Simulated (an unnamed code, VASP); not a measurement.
# Two plane-wave programs on Si5C

Contents of INCAR:

```
SYSTEM = Si5C
ALGO = Normal
EDIFF = 1E-6
ENCUT = 520
GGA = PE
ISIF = 2
ISMEAR = 0
ISPIN = 2
LASPH = .True.
LCHARG = .False.
LORBIT = 11
LREAL = .False.
LWAVE = .False.
MAGMOM = 0 0 0 0 0 1
NBANDS = 25
NELM = 150
PREC = Accurate
SIGMA = 0.1
```

Contents of KPOINTS:

```
k-points
0
Gamma
  6 6 2
  0 0 0
```

POSCAR

```
Si5C
1.0
    2.7148010627      0.0000000000      0.0000000000
    0.0000000000      2.7148010627      0.0000000000
    0.0000000000      0.0000000000     10.4158395724
Si C
5 1
Direct
    0.5000000000      0.5000000000      0.1144019066
    0.0000000000      0.0000000000      0.3162549157
    0.5000000000      0.5000000000      0.5000000000
    0.0000000000      0.0000000000      0.6837450843
    0.5000000000      0.5000000000      0.8855980934
    0.0000000000      0.0000000000      0.0000000000
```

Input for the unnamed code:

```yaml
crystal:
  lattice:
    - [2.7148010627, 0.0, 0.0]
    - [0.0, 2.7148010627, 0.0]
    - [0.0, 0.0, 10.4158395724]
  atoms:
    - { symbol: Si, position: [0.5, 0.5, 0.1144019066] }
    - { symbol: Si, position: [0.0, 0.0, 0.3162549157] }
    - { symbol: Si, position: [0.5, 0.5, 0.5] }
    - { symbol: Si, position: [0.0, 0.0, 0.6837450843] }
    - { symbol: Si, position: [0.5, 0.5, 0.8855980934] }
    - { symbol: C, position: [0.0, 0.0, 0.0], spin: 1.0 }
basis:
  ecutwfc: 420
kpoints:
  mp_grid: { grid: [6, 6, 2] }
hamiltonian:
  xc: pbe
scf:
  occupations: { method: gaussian, width: 0.1 }
  lower_state_search: "off"
output:
  forces: true
  stress: true
  eigenvalues: true
  populations: true
magnetization:
  spin_polarized: true
```

Alike in both runs: task single point; functional PBE; k mesh 6 × 6 × 2; occupations gaussian, width 0.1 eV; collinear spin.

|  | VASP | unnamed code |
| --- | --- | --- |
| version | VASP 6.6.1 | unnamed code |
| potentials or method | VASP PAW PBE potentials, release 64 (Si, C) | scalar-relativistic, plane waves, PAW |
| plane-wave cutoff (eV) | 520 | 420 |
| valence electrons in the cell | 24 | 24 |

```csv
,VASP,unnamed code,unnamed code less VASP
gap on the k mesh at the Fermi level (eV),none,none,-
pressure (GPa),-0.1,-0.1,0.00
net moment per atom (μB),0.00,0.00,0.000
```

A gap of «none» marks a metal or a gap that the smearing closes. The unnamed code's warnings: seeded moment not kept.

The k mesh is coarse, so the values compare programs but aren't converged.

How long it took:

|  | unnamed code | VASP |
| --- | --- | --- |
| wall time | 20 s | not given |
| run on | 1 thread | 1 core |
| processor | Intel Xeon at 2.5 GHz (Skylake/Cascade Lake) | Intel Xeon Platinum 8375C (Ice Lake) |
| launch command | `dft run input.yaml --threads 1 --pin off --max-ram 2560MiB --backend cpu --events-out ev --progress --plain --runs-dir out` | `mpirun -np 1 vasp_std > vasp.out` |

Each time is that of a single run on a host shared with other jobs, which can slow it. A run may also have computed things that aren't shown. The unnamed code was a development build. These times show the scale of the cost.
